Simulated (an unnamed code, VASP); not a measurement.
**PtS2: VASP beside the unnamed code**

```
Pt S
1.0
     3.58327    0.00000    0.00000
    -1.79164    3.10321    0.00000
     0.00000    0.00000    4.66283
Pt S
1 2
Direct
  0.00358 0.00000 0.00000
  0.27445 0.66667 0.25874
  0.70378 0.33333 0.74126
```

Change from the starting cell: mode 4 frozen in at -0.172 Å and mode 6 at -0.039 Å (largest displacements).

Alike in both runs: task single point; functional PBE; dispersion D3(BJ); k mesh 12 × 12 × 8; occupations gaussian, width 0.03 eV; no spin polarisation.

|  | VASP | unnamed code |
| --- | --- | --- |
| version | VASP 6.6.1 | unnamed code |
| potentials or method | VASP PAW PBE potentials, release 64 (Pt, S) | scalar-relativistic, plane waves, PAW |
| plane-wave cutoff (eV) | 500 | 420 |
| valence electrons in the cell | 22 | 30 |

|  | VASP | unnamed code | unnamed code less VASP |
| --- | --- | --- | --- |
| gap on the k mesh at the Fermi level (eV) | none | none | - |
| pressure (GPa) | 2.9 | 3.3 | +0.45 |
| traceless stress, the component that is largest in VASP (GPa) | 10.38 | 10.47 | +0.089 |
| rms of the force components (eV/Å) | 0.938 | 0.948 | +0.0095 |

Atom by atom the forces differ by 0.022 eV/Å (rms over components). A gap of «none» marks a metal or a gap that the smearing closes. VASP's potentials hold 22 valence electrons a cell and the unnamed code's 30, so a difference there can come from the potentials and not from the codes.

Neither program's run includes spin-orbit coupling.

Run times:

- unnamed code: 16 s of wall time on 1 thread of an AMD EPYC 9R45 (Zen 5), started by `dft run input.yaml --threads 1 --pin off --max-ram 2048MiB --backend cpu --events-out ev --progress --plain --runs-dir out`.

Each time is that of a single run on a host shared with other jobs, which can slow it. A run may also have computed things that aren't shown. The unnamed code was a development build. These times show the scale of the cost.
